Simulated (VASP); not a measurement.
# TlBi (Pm-3m) in VASP: further runs, part 2 of 2

VASP 6.6.1. The steps go on from the part before.

**3. Single point, LDA**

This run uses another cell than the first one, of 38.08 Å³/atom.

Contents of INCAR:

```
SYSTEM = TlBi
PREC = Accurate
ENCUT = 500
EDIFF = 1E-6
ISMEAR = 0
SIGMA = 0.05
LREAL = .False.
LASPH = .True.
NELM = 120
ALGO = Normal
ISIF = 2
LWAVE = .False.
LCHARG = .False.
GGA = CA
NBANDS = 21
GGA_COMPAT = .False.
```

Contents of KPOINTS:

```
regular mesh
0
Gamma
  4 4 4
  0 0 0
```

Contents of POSCAR:

```
TlBi
1.0
    4.2388559256      0.0000000000      0.0000000000
    0.0000000000      4.2388559256      0.0000000000
    0.0000000000      0.0000000000      4.2388559256
Tl Bi
1 1
Direct
    0.0000000000      0.0000000000      0.0000000000
    0.5000000000      0.5000000000      0.5000000000
```

Potentials or basis: VASP PAW LDA potentials, release 64 (Tl_d, Bi_d).

The run is started by

```console
$ cat potpaw_LDA.64/Tl_d/POTCAR potpaw_LDA.64/Bi_d/POTCAR > POTCAR
$ mpirun -np 1 vasp_std > vasp.out
```

OUTCAR:

```text
SYSTEM = TlBi
   PREC = Accurate
   ENCUT = 500
   EDIFF = 1E-6
   ISMEAR = 0
   LREAL = .False.
   LASPH = .True.
   NELM = 120
   ISIF = 2
   GGA = CA

 ion  position               nearest neighbor table
   1  0.000  0.000  0.000-   2 3.67   2 3.67   2 3.67   2 3.67   2 3.67   2 3.67   2 3.67   2 3.67

   2  0.500  0.500  0.500-   1 3.67   1 3.67   1 3.67   1 3.67   1 3.67   1 3.67   1 3.67   1 3.67

  LATTYP: Found a simple cubic cell.
 ALAT       =     4.2388559256

  Lattice vectors:

 A1 = (   4.2388559256,   0.0000000000,   0.0000000000)
 A2 = (   0.0000000000,   4.2388559256,   0.0000000000)
 A3 = (   0.0000000000,   0.0000000000,   4.2388559256)

Analysis of symmetry for initial positions (statically):
=====================================================================
 Subroutine PRICEL returns:
 Original cell was already a primitive cell.

 Routine SETGRP: Setting up the symmetry group for a
 simple cubic supercell.

 Subroutine GETGRP returns: Found 48 space group operations
 (whereof 48 operations were pure point group operations)
 out of a pool of 48 trial point group operations.

The static configuration has the point symmetry O_h .

Analysis of symmetry for dynamics (positions and initial velocities):
[... 142 lines left out ...]

  energy without entropy =       -6.84195107  energy(sigma->0) =       -6.84371416

 E-fermi :   4.4298     XC(G=0):  -9.3864

 val. band max:        4.4298365232   @ k =   0.2500   0.2500   0.2500
 cond. band min:       4.6554958296   @ k =   0.2500   0.0000   0.0000
 fundamental gap:      0.2256593064
 Fermi energy:         4.4298365237

 k-point     1 :       0.0000    0.0000    0.0000
  band No.  band energies     occupation
      1     -18.2163      2.00000
      2     -18.2163      2.00000
      3     -18.2071      2.00000
      4     -18.2071      2.00000
      5     -18.2071      2.00000
      6      -6.8204      2.00000
[... 229 lines left out ...]
     20      18.0100      0.00000
     21      18.0100      0.00000

------------------------ aborting loop because EDIFF is reached ----------------------------------------

  FORCE on cell =-STRESS in cart. coord.  units (eV):
  Direction    XX          YY          ZZ          XY          YZ          ZX
  --------------------------------------------------------------------------------------
  -------------------------------------------------------------------------------------
  Total       -3.4007433     -3.4007433     -3.4007433     -0.0000000      0.0000000      0.0000000
  in kB      -71.5382754    -71.5382754    -71.5382754     -0.0000000      0.0000000      0.0000000
  external PRESSURE =     -71.5382754 kB  Pullay stress =       0.0000000 kB

 VOLUME and BASIS-vectors are now :
 -----------------------------------------------------------------------------
  energy-cutoff  :      500.00
  volume of cell :       76.16
      direct lattice vectors                 reciprocal lattice vectors
     4.238855926  0.000000000  0.000000000     0.235912713  0.000000000  0.000000000
     0.000000000  4.238855926  0.000000000     0.000000000  0.235912713  0.000000000
     0.000000000  0.000000000  4.238855926     0.000000000  0.000000000  0.235912713

 POSITION                                       TOTAL-FORCE (eV/Angst)
 -----------------------------------------------------------------------------------
      0.00000      0.00000      0.00000         0.000000      0.000000      0.000000
      2.11943      2.11943      2.11943         0.000000      0.000000      0.000000
 -----------------------------------------------------------------------------------
    total drift:                                0.000000      0.000000     -0.000000

  FREE ENERGIE OF THE ION-ELECTRON SYSTEM (eV)
  ---------------------------------------------------
  free  energy   TOTEN  =        -6.8454772532 eV

  energy  without entropy=       -6.8419510680  energy(sigma->0) =       -6.84371416
```

stdout:

```text
POSCAR found type information on POSCAR TlBi
 POSCAR found :  2 types and       2 ions
 scaLAPACK will be used
 LDA part: xc-table for (Slater(with rela. corr.)+CA(PZ))
 , standard interpolation
 POSCAR, INCAR and KPOINTS ok, starting setup
 FFT: planning ... GRIDC
 FFT: planning ... GRID_SOFT
 FFT: planning ... GRID
 WAVECAR not read
 entering main loop
```

Wall time 5.2 s (1 thread of Intel Xeon 8481C, shared host); peak memory 0.16 GiB.

Results:

```
Free energy            : -6.8455 eV
Pressure               : -7.2 GPa
Band gap on the k mesh : zero (bands 14 and 15 overlap by 2.27 eV)
```

Levels at points of the mesh, in eV from the Fermi level:
| k point | band 12 | band 13 | band 14 | band 15 | band 16 | band 17 |
| --- | --- | --- | --- | --- | --- | --- |
| (0.00, 0.00, 0.00) | -5.12 | -0.29 | -0.29 | -0.29 | 4.77 | 4.77 |
| (0.50, 0.00, 0.00) | -6.59 | 0.52 | 1.02 | 1.05 | 1.05 | 3.52 |
| (0.50, 0.50, 0.00) | -5.34 | -2.97 | -2.97 | 1.41 | 4.52 | 4.67 |
| (0.50, 0.50, 0.50) | -4.65 | -1.25 | -1.25 | -1.25 | 0.40 | 0.40 |

Caveat: the k points lie up to 0.37 Å⁻¹ apart, too coarse for converged energies and pressures of a metal; spin-orbit coupling is left out, which moves the levels of the heavy elements.

**4. Single point, LDA**

This run uses another cell than the first one, of 43.30 Å³/atom.

Contents of INCAR:

```
SYSTEM = TlBi
  ALGO = Normal
  EDIFF = 1E-6
  ENCUT = 500
  GGA_COMPAT = .False.
  ISIF = 2
  ISMEAR = 0
  LASPH = .True.
  LCHARG = .False.
  LREAL = .False.
  LWAVE = .False.
  NBANDS = 21
  NELM = 120
  PREC = Accurate
  SIGMA = 0.05
```

Contents of KPOINTS:

```
k-points
0
Gamma
  4 4 4
  0 0 0
```

Contents of POSCAR:

```
TlBi
1.0
    4.4243409268      0.0000000000      0.0000000000
    0.0000000000      4.4243409268      0.0000000000
    0.0000000000      0.0000000000      4.4243409268
Tl Bi
1 1
Direct
    0.0000000000      0.0000000000      0.0000000000
    0.5000000000      0.5000000000      0.5000000000
```

Potentials or basis: VASP PAW LDA potentials, release 64 (Tl_d, Bi_d).

The run is started by

```console
$ cat potpaw_LDA.64/Tl_d/POTCAR potpaw_LDA.64/Bi_d/POTCAR > POTCAR
$ mpirun -np 1 vasp_std > vasp.out
```

OUTCAR:

```text
SYSTEM = TlBi
   EDIFF = 1E-6
   ENCUT = 500
   ISIF = 2
   ISMEAR = 0
   LASPH = .True.
   LREAL = .False.
   NELM = 120
   PREC = Accurate

 ion  position               nearest neighbor table
   1  0.000  0.000  0.000-   2 3.83   2 3.83   2 3.83   2 3.83   2 3.83   2 3.83   2 3.83   2 3.83

   2  0.500  0.500  0.500-   1 3.83   1 3.83   1 3.83   1 3.83   1 3.83   1 3.83   1 3.83   1 3.83

  LATTYP: Found a simple cubic cell.
 ALAT       =     4.4243409268

  Lattice vectors:

 A1 = (   4.4243409268,   0.0000000000,   0.0000000000)
[... 410 lines left out ...]

  FORCE on cell =-STRESS in cart. coord.  units (eV):
  Direction    XX          YY          ZZ          XY          YZ          ZX
  --------------------------------------------------------------------------------------
  -------------------------------------------------------------------------------------
  Total       -4.0634683     -4.0634683     -4.0634683      0.0000000     -0.0000000      0.0000000
  in kB      -75.1729698    -75.1729698    -75.1729698      0.0000000     -0.0000000      0.0000000
  external PRESSURE =     -75.1729698 kB  Pullay stress =       0.0000000 kB

 VOLUME and BASIS-vectors are now :
 -----------------------------------------------------------------------------
  energy-cutoff  :      500.00
  volume of cell :       86.61
      direct lattice vectors                 reciprocal lattice vectors
     4.424340927  0.000000000  0.000000000     0.226022365  0.000000000  0.000000000
     0.000000000  4.424340927  0.000000000     0.000000000  0.226022365  0.000000000
     0.000000000  0.000000000  4.424340927     0.000000000  0.000000000  0.226022365

 POSITION                                       TOTAL-FORCE (eV/Angst)
 -----------------------------------------------------------------------------------
      0.00000      0.00000      0.00000         0.000000      0.000000      0.000000
      2.21217      2.21217      2.21217         0.000000      0.000000      0.000000
 -----------------------------------------------------------------------------------
    total drift:                                0.000000      0.000000     -0.000000

  FREE ENERGIE OF THE ION-ELECTRON SYSTEM (eV)
  ---------------------------------------------------
  free  energy   TOTEN  =        -6.3635397563 eV

  energy  without entropy=       -6.3587523027  energy(sigma->0) =       -6.36114603
```

It used 7.8 s of CPU time on 1 thread of Intel(R) Xeon(R) Processor (Emerald Rapids), on a shared host.

What came out:

| Quantity | Value |
| --- | --- |
| Free energy | -6.3635 eV |
| Pressure | -7.5 GPa |
| Band gap on the k mesh | zero (bands 14 and 15 overlap by 1.93 eV) |

Levels at points of the mesh, in eV from the Fermi level:
| k point | band 11 | band 12 | band 13 | band 14 | band 15 | band 16 | band 17 | band 18 |
| --- | --- | --- | --- | --- | --- | --- | --- | --- |
| (0.00, 0.00, 0.00) | -10.65 | -5.17 | -0.07 | -0.07 | -0.07 | 4.84 | 4.84 | 5.60 |
| (0.50, 0.00, 0.00) | -10.19 | -6.08 | 0.32 | 0.99 | 0.99 | 1.03 | 3.44 | 3.44 |
| (0.50, 0.50, 0.00) | -9.76 | -5.16 | -2.36 | -2.36 | 1.30 | 4.29 | 4.37 | 4.37 |
| (0.50, 0.50, 0.50) | -9.68 | -4.63 | -0.93 | -0.93 | -0.93 | 0.73 | 0.73 | 0.73 |

Caveat: the cell stands under tension; spin-orbit coupling is left out, which moves the levels of the heavy elements.

**5. Single point, LDA**

This run uses another cell than the first one, of 48.90 Å³/atom.

Contents of INCAR:

```
PREC = Accurate ; ENCUT = 500
EDIFF = 1E-6 ; ISMEAR = 0
SIGMA = 0.05 ; LREAL = F
LASPH = T ; NELM = 120
ALGO = Normal ; ISIF = 2
LWAVE = F ; LCHARG = T
LELF = T ; LVHAR = T
NBANDS = 21 ; GGA_COMPAT = F
```

Contents of KPOINTS:

```
Automatic mesh
0
Gamma
  4 4 4
```

Contents of POSCAR:

```
TlBi
1.0
    4.6072551481      0.0000000000      0.0000000000
    0.0000000000      4.6072551481      0.0000000000
    0.0000000000      0.0000000000      4.6072551481
Tl Bi
1 1
Direct
    0.0000000000      0.0000000000      0.0000000000
    0.5000000000      0.5000000000      0.5000000000
```

The run is started by

```console
$ cat potpaw_LDA.64/Tl_d/POTCAR potpaw_LDA.64/Bi_d/POTCAR > POTCAR
$ mpirun -np 1 vasp_std > vasp.out
```

It took 14 s on 1 thread of Intel Xeon 8481C, shared host; peak memory 0.18 GiB.

It converged, with:

| Property | Result |
| --- | --- |
| Free energy | -5.8597 eV |
| Pressure | -7.0 GPa |
| Band gap on the k mesh | zero (bands 14 and 15 overlap by 1.62 eV) |

Levels at points of the mesh, in eV from the Fermi level:
```
           k point  band 12  band 13  band 14  band 15  band 16  band 17
(0.00, 0.00, 0.00)    -5.26     0.00     0.00     0.00     4.80     4.80
(0.50, 0.00, 0.00)    -5.80     0.10     0.85     0.85     0.98     3.27
(0.50, 0.50, 0.00)    -5.13    -1.96    -1.96     1.11     3.98     3.98
(0.50, 0.50, 0.50)    -4.73    -0.77    -0.77    -0.77     0.91     0.91
```

Caveat: the cell stands under tension; spin-orbit coupling is left out, which moves the levels of the heavy elements.

**6. Overview**

```tsv
cell	gap on the mesh (eV)	pressure (GPa)
a = 4.331 Å, 2 atoms	none	-7.5
a = 4.239 Å, 2 atoms	none	-7.2
a = 4.424 Å, 2 atoms	none	-7.5
a = 4.607 Å, 2 atoms	none	-7.0
```

Alike in all rows: task single point; level LDA; potentials or basis VASP PAW LDA potentials, release 64 (Tl_d, Bi_d); no spin polarisation; k mesh 4 × 4 × 4; cutoff (eV) 500; smearing gaussian 0.05 eV.

Caveats: some runs use coarse meshes; spin-orbit coupling is left out, which moves the levels of the heavy elements; the cell stands under tension (at least some runs).

Absolute energies hang on the potentials; compare differences alone.

The gap in the log of VASP goes by the Fermi energy; the results here count the filled bands.